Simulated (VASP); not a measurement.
Write the native input for VASP 6.6.1 that does the following.

- Task: single point
- Functional: PBE
- Potentials or basis: VASP PAW PBE potentials, release 64 (Mn_pv, S)
- Cutoff: 500 eV
- k mesh: 6 × 6 × 6
- Occupations: gaussian, width 0.05 eV
- Spin: collinear spin, ferromagnetic start
- Starting moments: [5.0, 0.0] μB
- Hubbard terms: Mn d U = 7.0 eV
- Dipole correction: no
- Further INCAR settings: ALGO = Normal; EDIFF = 1e-06; NBANDS = 20

The structure of MnS lies in POSCAR:

```
MnS
1.0
    3.5687095200      0.0000000000      0.0000000000
   -1.7843547600      3.0905931100      0.0000000000
    0.0000000000      0.0000000000      3.4828836900
Mn S
1 1
Direct
    0.0000000000      0.0000000000      0.0000000000
    0.6666666667      0.3333333333      0.5000000000
```

One way to write it, as run:

INCAR

```
SYSTEM = MnS
ALGO = Normal
EDIFF = 1E-6
ENCUT = 500
GGA = PE
GGA_COMPAT = .FALSE.
ISIF = 2
ISMEAR = 0
ISPIN = 2
LASPH = .TRUE.
LCHARG = .TRUE.
LDAU = .TRUE.
LDAUJ = 0 0
LDAUL = 2 -1
LDAUPRINT = 1
LDAUTYPE = 2
LDAUU = 7 0
LELF = .TRUE.
LMAXMIX = 4
LORBIT = 11
LREAL = .FALSE.
LVHAR = .TRUE.
LWAVE = .FALSE.
MAGMOM = 5 0
NBANDS = 20
NELM = 200
PREC = Accurate
SIGMA = 0.05
```

KPOINTS

```
k-points
0
G
  6 6 6
  0 0 0
```

Potentials or basis: VASP PAW PBE potentials, release 64 (Mn_pv, S).

Command:

```sh
$ cat potpaw_PBE.64/Mn_pv/POTCAR potpaw_PBE.64/S/POTCAR > POTCAR
$ mpirun -np 1 vasp_std > vasp.out
```

Results of the run:

```
Pressure                                              : 0.5 GPa
Band gap on the k mesh                                : 0.41 eV (least direct gap 0.69 eV)
Net moment                                            : 5.00 μB per cell
Site moments                                          : Mn +4.69; S +0.04 μB
Valence electrons inside the program's atomic spheres : Mn 11.22; S 3.76
```

Caveat: the stress differs along the axes, from -6 to 4 GPa; a cell with one magnetic atom can't hold antiferromagnetic order, which such compounds often take.

It took 68 s on 1 thread of Intel Xeon 8259CL, on a shared host, peak memory 0.18 GiB.
